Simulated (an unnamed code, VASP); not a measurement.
**TaCl3F: VASP beside the unnamed code**

```
Ta Cl F
1.0
     4.47233    0.00000    0.00000
     0.00000    4.47233    0.00000
     0.00000    0.00000    5.78663
Ta Cl F
1 3 1
Direct
  0.50000 0.50000 0.99162
  0.00000 0.00000 0.22689
  0.00000 0.50000 0.69272
  0.50000 0.00000 0.69272
  0.00000 0.00000 0.56762
```

Change from the starting cell: species swapped into the VPbO3 type (P4mm, No. 99).

Alike in both runs: task relaxation of cell and atoms; functional PBE; k mesh 3 × 3 × 2; occupations gaussian, width 0.15 eV; no spin polarisation.

|  | VASP | unnamed code |
| --- | --- | --- |
| version | VASP 6.6.1 | unnamed code |
| potentials or method | VASP PAW PBE potentials, release 64 (Ta_sv_GW, Cl, F), cutoff 700 eV | scalar-relativistic, plane waves, PAW |
| valence electrons in the cell | 41 | 41 |

|  | VASP | unnamed code | unnamed code less VASP |
| --- | --- | --- | --- |
| gap on the k mesh at the Fermi level, each at its own relaxed structure (eV) | none | none | - |
| relaxed volume (Å³/atom) | 23.54 | 23.87 | +0.324 |
| relaxed length of the cell vector where the two differ most in proportion (Å) | 7.302 | 7.364 | +0.0623 |

A gap of «none» marks a metal or a gap that the smearing closes.

The k mesh is coarse, so the values compare programs but aren't converged. Neither program's run includes spin-orbit coupling.

Run times:

|  | VASP | unnamed code |
| --- | --- | --- |
| wall time | not given | 36 s |
| run on | 1 core | 1 thread |
| processor | Intel Xeon Platinum 8259CL (Skylake/Cascade Lake) | Arm Neoverse V1 |
| launch command | `mpirun -np 1 vasp_std > vasp.out` | `dft run input.yaml --threads 1 --pin off --max-ram 2560MiB --backend cpu --events-out ev --progress --plain --runs-dir out` |

Each run was timed once on a shared host, so it is rough. The unnamed code's time covers its whole relaxation, of 15 steps. The unnamed code was a development build. These times show the scale of the cost.
